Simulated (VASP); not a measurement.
# WC (P-6m2) in VASP: a series of runs

WC is run at these levels: LDA, revPBE+D3(BJ); tasks: relaxation of shape and atoms at fixed volume.

Everything below comes from runs of VASP 6.6.1. Logs are shortened: lines on timing, memory, paths and dates and some standing lists are left out, and cuts for length are marked.

## Step 1: The cell of the first run

Symmetry: P-6m2, No. 187, hexagonal system. The conventional cell has a = 2.901 Å, b = 2.901 Å, c = 2.828 Å, α = 90.00°, β = 90.00°, γ = 120.00°. W (site symmetry -6m2) has 6 C at 2.19 Å and 8 W at 2.83 to 2.90 Å within 3.0 Å. C (site symmetry -6m2) has 6 W at 2.19 Å and 8 C at 2.83 to 2.90 Å within 3.0 Å.

## Step 2: Relaxation of shape and atoms at fixed volume, LDA

The input, INCAR:

```
PREC     = Accurate       # precision mode
ENCUT    = 600            # plane-wave cutoff, eV
EDIFF    = 1E-7           # SCF threshold, eV
ISMEAR   = 0              # smearing method
SIGMA    = 0.05           # smearing width, eV
LREAL    = False          # projectors in reciprocal space
LASPH    = True           # aspherical terms in the spheres
NELM     = 120            # most SCF steps
ALGO     = Normal         # electronic algorithm
ISIF     = 4              # what is computed and relaxed
LWAVE    = False          # write WAVECAR
LCHARG   = False          # write CHGCAR
IBRION   = 2              # ionic algorithm
NSW      = 60             # ionic steps
EDIFFG   = -0.02          # ionic threshold
GGA_COMPAT= False        
NELMIN   = 4
```

The input, KPOINTS:

```
Automatic mesh
0
Gamma
  10 10 8
```

The input, POSCAR:

```
WC
1.0
    2.9009900485      0.0000000000      0.0000000000
   -1.4504950242      2.5123310781      0.0000000000
    0.0000000000      0.0000000000      2.8280461283
W C
1 1
Direct
    0.0000000000      0.0000000000      0.0000000000
    0.6666666667      0.3333333333      0.5000000000
```

Potentials or basis: VASP PAW LDA potentials, release 64 (W_sv, C).

Launch:

```console
cat potpaw_LDA.64/W_sv/POTCAR potpaw_LDA.64/C/POTCAR > POTCAR
mpirun -np 1 vasp_std > vasp.out
```

OUTCAR:

```text
PREC = Accurate
   ENCUT = 600
   EDIFF = 1E-7
   ISMEAR = 0
   LREAL = False
   LASPH = True
   NELM = 120
   ISIF = 4
   IBRION = 2
   NSW = 60
   EDIFFG = -0.02
   NELMIN = 4

 ion  position               nearest neighbor table
   1  0.000  0.000  0.000-   2 2.19   2 2.19   2 2.19   2 2.19   2 2.19   2 2.19
   2  0.667  0.333  0.500-   1 2.19   1 2.19   1 2.19   1 2.19   1 2.19   1 2.19

  LATTYP: Found a hexagonal cell.
 ALAT       =     2.9009900485
 C/A-ratio  =     0.9748555083

  Lattice vectors:

 A1 = (   2.9009900485,   0.0000000000,   0.0000000000)
 A2 = (  -1.4504950242,   2.5123310781,   0.0000000000)
 A3 = (   0.0000000000,   0.0000000000,   2.8280461283)

Analysis of symmetry for initial positions (statically):
=====================================================================
 Subroutine PRICEL returns:
 Original cell was already a primitive cell.

 Routine SETGRP: Setting up the symmetry group for a
 hexagonal supercell.

 Subroutine GETGRP returns: Found 12 space group operations
 (whereof 12 operations were pure point group operations)
 out of a pool of 24 trial point group operations.

The static configuration has the point symmetry D_3h.

Analysis of symmetry for dynamics (positions and initial velocities):
=====================================================================
 Subroutine PRICEL returns:
 Original cell was already a primitive cell.

 Routine SETGRP: Setting up the symmetry group for a
 hexagonal supercell.

 Subroutine GETGRP returns: Found 12 space group operations
 (whereof 12 operations were pure point group operations)
 out of a pool of 24 trial point group operations.

The dynamic configuration has the point symmetry D_3h.

 Subroutine INISYM returns: Found 12 space group operations
 (whereof 12 operations are pure point group operations),
 and found     1 'primitive' translations

----------------------------------------------------------------------------------------

                                     Primitive cell

  volume of cell :      20.6115

  direct lattice vectors                    reciprocal lattice vectors
     2.900990049  0.000000000  0.000000000     0.344709904  0.199018356  0.000000000
    -1.450495024  2.512331078  0.000000000     0.000000000  0.398036711  0.000000000
     0.000000000  0.000000000  2.828046128     0.000000000  0.000000000  0.353601022

  length of vectors
     2.900990049  2.900990048  2.828046128     0.398036711  0.398036711  0.353601022

  position of ions in fractional coordinates (direct lattice)
     0.000000000  0.000000000  0.000000000
     0.666666667  0.333333333  0.500000000

  ion indices of the primitive-cell ions
[... 100 lines left out ...]
   GGA     = CA    functional components
   LHFCALC =     F    Hartree Fock is set to
   AEXX    =    0.0000 exact exchange contribution
   IVDW    =     0    specifies the selected vdW correction
   LEPSILON=     F    determine dielectric tensor
   LRPA    =     F    only Hartree local field effects (RPA)
 conjugate gradient relaxation of ions
 non-spin polarized calculation
 Gauss-broadening in eV      SIGMA  =   0.05
  energy-cutoff  :      600.00
  volume of cell :       20.61
 maximum number of plane-waves:       701
 NGX is ok and might be reduce to    24

--------------------------------------- Ionic step        1  -------------------------------------------

 number of electron      18.0000001 magnetization

 Free energy of the ion-electron system (eV)
  ---------------------------------------------------
  ext. energy  EPLUGINS =         0.00000000
  ---------------------------------------------------
  free energy    TOTEN  =       -24.70322622 eV

  energy without entropy =      -24.70288823  energy(sigma->0) =      -24.70305723

------------------------ aborting loop because EDIFF is reached ----------------------------------------

  FORCE on cell =-STRESS in cart. coord.  units (eV):
  Direction    XX          YY          ZZ          XY          YZ          ZX
  --------------------------------------------------------------------------------------
  -------------------------------------------------------------------------------------
  Total       -0.5417705     -0.5417705     -0.7323580     -0.0000000      0.0000000     -0.0000000
  in kB      -42.1130188    -42.1130188    -56.9278035     -0.0000000      0.0000000     -0.0000000
  external PRESSURE =     -47.0512804 kB  Pullay stress =       0.0000000 kB
[... 59 lines left out ...]
--------------------------------------- Ionic step        3  -------------------------------------------

 number of electron      18.0000001 magnetization

 Free energy of the ion-electron system (eV)
  ---------------------------------------------------
  ext. energy  EPLUGINS =         0.00000000
  ---------------------------------------------------
  free energy    TOTEN  =       -24.70335382 eV

  energy without entropy =      -24.70306412  energy(sigma->0) =      -24.70320897

 E-fermi :  11.1221     XC(G=0): -14.0152

 val. band max:       11.1024772457   @ k =   0.4000   0.2000   0.0000
 cond. band min:      11.1632444141   @ k =   0.5000   0.0000   0.3750
 fundamental gap:      0.0607671685
 Fermi energy:        11.1221026866

 k-point     1 :       0.0000    0.0000    0.0000
  band No.  band energies     occupation
      1     -62.4397      2.00000
      2     -26.6816      2.00000
      3     -26.5774      2.00000
      4     -26.5774      2.00000
      5      -3.2490      2.00000
      6       6.7259      2.00000
      7       7.6971      2.00000
      8       7.6971      2.00000
      9      11.2306      0.00214
     10      14.3018      0.00000
     11      14.3018      0.00000
     12      16.7349      0.00000
     13      16.7349      0.00000
[... 354 lines left out ...]
  band No.  band energies     occupation
      1     -62.3719      2.00000
      2     -27.3589      2.00000
      3     -26.8090      2.00000
      4     -26.6770      2.00000
      5       0.2455      2.00000
      6       4.1936      2.00000
      7       6.8196      2.00000
      8       8.4209      2.00000
      9       9.6893      2.00000
     10      13.8629      0.00000
     11      15.1802      0.00000
     12      16.1251      0.00000
     13      18.0734      0.00000

 [... further k-points ...]

------------------------ aborting loop because EDIFF is reached ----------------------------------------

  FORCE on cell =-STRESS in cart. coord.  units (eV):
  Direction    XX          YY          ZZ          XY          YZ          ZX
  --------------------------------------------------------------------------------------
  -------------------------------------------------------------------------------------
  Total       -0.5936260     -0.5936260     -0.5949503     -0.0000000      0.0000000      0.0000000
  in kB      -46.1438608    -46.1438608    -46.2467968     -0.0000000      0.0000000      0.0000000
  external PRESSURE =     -46.1781728 kB  Pullay stress =       0.0000000 kB
[... 17 lines left out ...]
  FREE ENERGIE OF THE ION-ELECTRON SYSTEM (eV)
  ---------------------------------------------------
  free  energy   TOTEN  =       -24.7033538246 eV

  energy  without entropy=      -24.7030641186  energy(sigma->0) =      -24.70320897

 reached required accuracy - stopping structural energy minimisation
```

Run time: 24 s. Hardware: 1 thread of Intel Xeon 8481C, shared host; peak memory 0.15 GiB.

Results:

```yaml
Free_energy: -24.7034 eV
Energy_gained_by_relaxing: 0.1 meV/atom
Ionic_steps: 3
Pressure_after_relaxing: -4.6 GPa
Band_gap_on_the_k_mesh: zero (bands 9 and 10 overlap by 1.21 eV)
```

Step by step:
```csv
step,energy change (eV),largest force (eV/Å),pressure (GPa),volume (Å³)
1,0.0000,0.0000,-4.71,20.61
2,0.0001,0.0000,-4.51,20.61
3,-0.0001,0.0000,-4.62,20.61
```

Final structure:
```
W C
1.0
     2.90293    0.00000    0.00000
    -1.45147    2.51401    0.00000
     0.00000    0.00000    2.82426
W C
1 1
Cartesian
  0.0000 0.0000 2.8243
  1.4515 0.8380 1.4121
```

Caveat: spin-orbit coupling is left out, which moves the levels of the heavy elements.

## Step 3: Relaxation of shape and atoms at fixed volume, revPBE+D3(BJ) (10.65 Å³/atom)

This run uses another cell than the first one, of 10.65 Å³/atom.

The input, INCAR:

```
SYSTEM = WC
PREC     = Accurate       ! precision mode
ENCUT    = 600            ! plane-wave cutoff, eV
EDIFF    = 1E-7           ! SCF threshold, eV
ISMEAR   = 0              ! smearing method
SIGMA    = 0.05           ! smearing width, eV
LREAL    = .FALSE.        ! projectors in reciprocal space
LASPH    = .TRUE.         ! aspherical terms in the spheres
NELM     = 120            ! most SCF steps
ALGO     = Normal         ! electronic algorithm
ISIF     = 4              ! what is computed and relaxed
LWAVE    = .FALSE.        ! write WAVECAR
LCHARG   = .FALSE.        ! write CHGCAR
GGA      = RE             ! functional
IVDW     = 12             ! dispersion correction
IBRION   = 2              ! ionic algorithm
NSW      = 60             ! ionic steps
EDIFFG   = -0.01          ! ionic threshold
GGA_COMPAT= .FALSE.      
NELMIN   = 4
```

The input, KPOINTS:

```
Automatic mesh
0
G
  10 10 8
  0 0 0
```

The input, POSCAR:

```
WC
1.0
    2.9331755445      0.0000000000      0.0000000000
   -1.4665877722      2.5402045353      0.0000000000
    0.0000000000      0.0000000000      2.8593437222
W C
1 1
Direct
    0.0000000000      0.0000000000      0.0000000000
    0.6666666667      0.3333333333      0.5000000000
```

Potentials or basis: VASP PAW PBE potentials, release 64 (W_sv, C).

Launch:

```console
cat potpaw_PBE.64/W_sv/POTCAR potpaw_PBE.64/C/POTCAR > POTCAR
mpirun -np 1 vasp_std > vasp.out
```

OUTCAR:

```text
SYSTEM = WC
   PREC = Accurate
   ENCUT = 600
   EDIFF = 1E-7
   ISMEAR = 0
   LREAL = .FALSE.
   LASPH = .TRUE.
   NELM = 120
   ISIF = 4
   GGA = RE
   IVDW = 12
   IBRION = 2
   NSW = 60
   EDIFFG = -0.01
   NELMIN = 4
 IVDW          = 12

 ion  position               nearest neighbor table
   1  0.000  0.000  0.000-   2 2.22   2 2.22   2 2.22   2 2.22   2 2.22   2 2.22
   2  0.667  0.333  0.500-   1 2.22   1 2.22   1 2.22   1 2.22   1 2.22   1 2.22

  LATTYP: Found a hexagonal cell.
 ALAT       =     2.9331755445
 C/A-ratio  =     0.9748287066

  Lattice vectors:

 A1 = (   2.9331755445,   0.0000000000,   0.0000000000)
 A2 = (  -1.4665877722,   2.5402045353,   0.0000000000)
 A3 = (   0.0000000000,   0.0000000000,   2.8593437222)

Analysis of symmetry for initial positions (statically):
=====================================================================
 Subroutine PRICEL returns:
 Original cell was already a primitive cell.

 Routine SETGRP: Setting up the symmetry group for a
 hexagonal supercell.

 Subroutine GETGRP returns: Found 12 space group operations
 (whereof 12 operations were pure point group operations)
 out of a pool of 24 trial point group operations.

The static configuration has the point symmetry D_3h.

Analysis of symmetry for dynamics (positions and initial velocities):
=====================================================================
 Subroutine PRICEL returns:
[... 157 lines left out ...]
  free energy    TOTEN  =       -21.60192963 eV

  energy without entropy =      -21.60165532  energy(sigma->0) =      -21.60179247

------------------------ aborting loop because EDIFF is reached ----------------------------------------

 Edisp (eV)   -1.67913

 E8    (eV) :    -1.1923
[... 71 lines left out ...]
--------------------------------------- Ionic step        3  -------------------------------------------

 number of electron      18.0000000 magnetization

 Free energy of the ion-electron system (eV)
  ---------------------------------------------------
  ext. energy  EPLUGINS =         0.00000000
  ---------------------------------------------------
  free energy    TOTEN  =       -21.60199335 eV

  energy without entropy =      -21.60169524  energy(sigma->0) =      -21.60184430

 E-fermi :  10.7623     XC(G=0): -13.6188

 val. band max:       10.7432145913   @ k =   0.5000  -0.0000   0.3750
 cond. band min:      10.8023101687   @ k =   0.4000   0.2000   0.0000
 fundamental gap:      0.0590955773
 Fermi energy:        10.7623484617

 k-point     1 :       0.0000    0.0000    0.0000
  band No.  band energies     occupation
      1     -63.3018      2.00000
      2     -27.2802      2.00000
      3     -27.1866      2.00000
      4     -27.1866      2.00000
      5      -3.5164      2.00000
      6       6.6123      2.00000
      7       7.5368      2.00000
      8       7.5368      2.00000
      9      10.8755      0.00137
     10      13.8997      0.00000
     11      13.8997      0.00000
     12      16.2730      0.00000
     13      16.2730      0.00000
[... 354 lines left out ...]
  band No.  band energies     occupation
      1     -63.2458      2.00000
      2     -27.8673      2.00000
      3     -27.3886      2.00000
      4     -27.2767      2.00000
      5      -0.1790      2.00000
      6       4.0150      2.00000
      7       6.6589      2.00000
      8       8.1733      2.00000
      9       9.4343      2.00000
     10      13.4740      0.00000
     11      14.7406      0.00000
     12      15.6062      0.00000
     13      17.5415      0.00000

 [... further k-points ...]

------------------------ aborting loop because EDIFF is reached ----------------------------------------

 Edisp (eV)   -1.67910

 E8    (eV) :    -1.1923
[... 25 lines left out ...]
  FREE ENERGIE OF THE ION-ELECTRON SYSTEM (eV)
  ---------------------------------------------------
  free  energy   TOTEN  =       -23.2810906764 eV

  energy  without entropy=      -23.2807925623  energy(sigma->0) =      -23.28094162

 reached required accuracy - stopping structural energy minimisation
```

CONTCAR:

```text
WC
   1.00000000000000
     2.9342166157000151   -0.0000000000011129    0.0000000000000000
    -1.4671083078009537    2.5411061294067747   -0.0000000000000000
    -0.0000000000000000    0.0000000000000000    2.8573150701247134
  W               C
     1     1
Direct
     0.0000000000000000    0.0000000000000000    0.0000000000000000
     0.6666666667000030    0.3333333332999970    0.5000000000000000

  0.00000000E+00  0.00000000E+00  0.00000000E+00
  0.00000000E+00  0.00000000E+00  0.00000000E+00
```

Wall time 25 s (1 thread of Intel Xeon 8481C, shared host); peak memory 0.17 GiB.

Results:

```yaml
Free_energy: -23.2811 eV
Energy_gained_by_relaxing: 0.0 meV/atom
Ionic_steps: 3
Pressure_after_relaxing: -13.7 GPa
Band_gap_on_the_k_mesh: zero (bands 9 and 10 overlap by 1.16 eV)
Dispersion_energy_per_atom: -0.840 eV
```

Final structure:
```
CELL_PARAMETERS angstrom
2.93422 0.00000 0.00000
-1.46711 2.54111 0.00000
0.00000 0.00000 2.85732
ATOMIC_POSITIONS crystal
W 0.00000 0.00000 0.00000
C 0.66667 0.33333 0.50000
```

Levels at points of the mesh, in eV from the Fermi level:
| k point | band 5 | band 6 | band 7 | band 8 | band 9 | band 10 | band 11 | band 12 | band 13 |
| --- | --- | --- | --- | --- | --- | --- | --- | --- | --- |
| (0.00, 0.00, 0.00) | -14.28 | -4.15 | -3.23 | -3.23 | 0.11 | 3.14 | 3.14 | 5.51 | 5.51 |
| (0.50, 0.00, 0.00) | -11.03 | -6.92 | -3.47 | -3.44 | -0.47 | 2.29 | 4.38 | 4.71 | 6.73 |
| (0.00, 0.00, 0.50) | -10.41 | -8.47 | -1.96 | -1.96 | -0.53 | -0.53 | 3.61 | 4.46 | 4.46 |
| (0.50, 0.00, 0.50) | -11.16 | -6.28 | -4.19 | -4.13 | 0.25 | 4.27 | 5.13 | 6.40 | 8.94 |

Caveat: the PAW data sets were made with another functional, which shifts forces and pressure a little; spin-orbit coupling is left out, which moves the levels of the heavy elements.

The gap in the log of VASP goes by the Fermi energy; the results here count the filled bands.